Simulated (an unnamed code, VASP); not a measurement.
Two plane-wave programs on Zr2Si3

```
CELL_PARAMETERS angstrom
3.74563 0.00000 0.00000
-1.87282 3.24381 0.00000
0.00000 0.00000 7.74187
ATOMIC_POSITIONS crystal
Zr 0.33333 0.66667 0.19663
Zr 0.66667 0.33333 0.80337
Si 0.00000 0.00000 0.00000
Si 0.33333 0.66667 0.57038
Si 0.66667 0.33333 0.42962
```

Alike in both runs: functional PBE; k mesh 12 × 12 × 6; occupations gaussian, width 0.1 eV; no spin polarisation.

The unnamed code relaxed the structure, and its values are those at the end. VASP's run is a single point on that final structure, the one shown.

```csv
,VASP,unnamed code
version,VASP 6.6.1,unnamed code
potentials or method,"VASP PAW PBE potentials, release 64 (Zr_sv, Si)","scalar-relativistic, plane waves, PAW"
plane-wave cutoff (eV),520,420
valence electrons in the cell,36,36
```

VASP gave:

```
gap on the k mesh at the Fermi level (eV) : none
pressure (GPa)                            : 0.0
rms of the force components (eV/Å)        : 0.003
```

Question: Estimate the unnamed code's values.

Answer: gap on the k mesh at the Fermi level (eV): none; pressure (GPa): 0.0; rms of the force components (eV/Å): 0.001.

A gap of «none» marks a metal or a gap that the smearing closes.

How long it took:

- unnamed code: 52 s of wall time on 1 thread of an Intel Xeon Platinum 8375C (Ice Lake), started by `dft run input.yaml --threads 1 --pin off --max-ram 2560MiB --backend cpu --events-out ev --progress --plain --runs-dir out`.

Each run was timed once on a host shared with other jobs, which can slow it. The unnamed code's time covers its whole relaxation, of 4 steps. The unnamed code was a development build. These times show the scale of the cost.
